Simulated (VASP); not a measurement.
## AlP: single point with PBE+D3(BJ)

AlP, a slab with vacuum:

```
CELL_PARAMETERS angstrom
3.92686 0.00000 0.00000
-1.96343 3.40076 0.00000
0.00000 0.00000 17.50355
ATOMIC_POSITIONS crystal
Al 0.33333 0.66667 0.25709
Al 0.88889 0.11111 0.47258
P 0.66667 0.33333 0.25719
P 0.22222 0.77778 0.47268
```

This cell differs from its parent crystal: layers slid over each other.

- Program: VASP 6.6.1
- Task: single point
- Functional: PBE
- Dispersion: D3(BJ)
- Potentials or basis: VASP PAW PBE potentials, release 64 (Al, P)
- Cutoff: 400 eV
- k mesh: 9 × 9 × 1
- Occupations: gaussian, width 0.05 eV
- Spin: no spin polarisation
- Dipole correction: yes
- Further INCAR settings: ALGO = Normal; EDIFF = 1e-06; NBANDS = 16; NELMDL = -8

```
Largest force              : 0.199 eV/Å
Band gap on the k mesh     : 1.82 eV
Dispersion energy per atom : -0.179 eV
```

Forces in eV/Å, atoms in the order of the input:
```
Al  -0.040  0.023  0.194
Al  -0.057  0.033 -0.144
P    0.018 -0.010 -0.030
P    0.079 -0.046 -0.019
```

Levels at points of the mesh, in eV from the valence-band top:
| k point | band 5 | band 6 | band 7 | band 8 | band 9 | band 10 | band 11 | band 12 |
| --- | --- | --- | --- | --- | --- | --- | --- | --- |
| (0.00, 0.00, 0.00) | -1.25 | -1.24 | -1.06 | -1.03 | 2.06 | 2.49 | 4.20 | 4.24 |

Wall time 2.5 min on 1 thread of Intel Xeon 8481C, on a shared host, peak memory 0.31 GiB.

Caveat: the cell differs from its parent crystal (layers slid over each other).
